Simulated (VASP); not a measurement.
Wanted: the native input for a VASP 6.6.1 run.

```
Task                   : single point
Functional             : LDA
Potentials or basis    : VASP PAW LDA potentials, release 64 (Ga_d)
Cutoff                 : 500 eV
k mesh                 : 16 × 16 × 9
Occupations            : fermi-dirac, width 0.05 eV
Spin                   : no spin polarisation
Dipole correction      : no
Further INCAR settings : ALGO = Normal; EDIFF = 1e-06; NBANDS = 20
```

The structure of Ga lies in POSCAR:

```
Ga
1.0
    2.1775026618      0.0000000000      0.0000000000
   -1.0887513309      1.8857726219      0.0000000000
    0.0000000000      0.0000000000      3.6009052212
Ga
2
Direct
    0.3333333333      0.6666666667      0.2500000000
    0.6666666667      0.3333333333      0.7500000000
```

This isn't the form of Ga at room conditions, which is orthorhombic.

One way to write it, as run:

INCAR

```
SYSTEM = Ga
  PREC = Accurate
  ENCUT = 500
  EDIFF = 1E-6
  ISMEAR = -1
  SIGMA = 0.05
  LREAL = .FALSE.
  LASPH = .TRUE.
  NELM = 120
  ALGO = Normal
  ISIF = 2
  LWAVE = .FALSE.
  LCHARG = .FALSE.
  NBANDS = 20
  GGA_COMPAT = .FALSE.
```

KPOINTS

```
Automatic mesh
0
G
  16 16 9
  0 0 0
```

Potentials or basis: VASP PAW LDA potentials, release 64 (Ga_d).

Command:

```bash
$ cat potpaw_LDA.64/Ga_d/POTCAR > POTCAR
$ mpirun -np 1 vasp_std > vasp.out
```

Results of the run:

- Pressure: 420.7 GPa
- Band gap on the k mesh: zero (bands 13 and 14 overlap by 10.01 eV)

Caveat: the cell stands under pressure.

Run time: 24 s on 1 thread of Intel Xeon 8481C (shared host), peak memory 0.15 GiB.
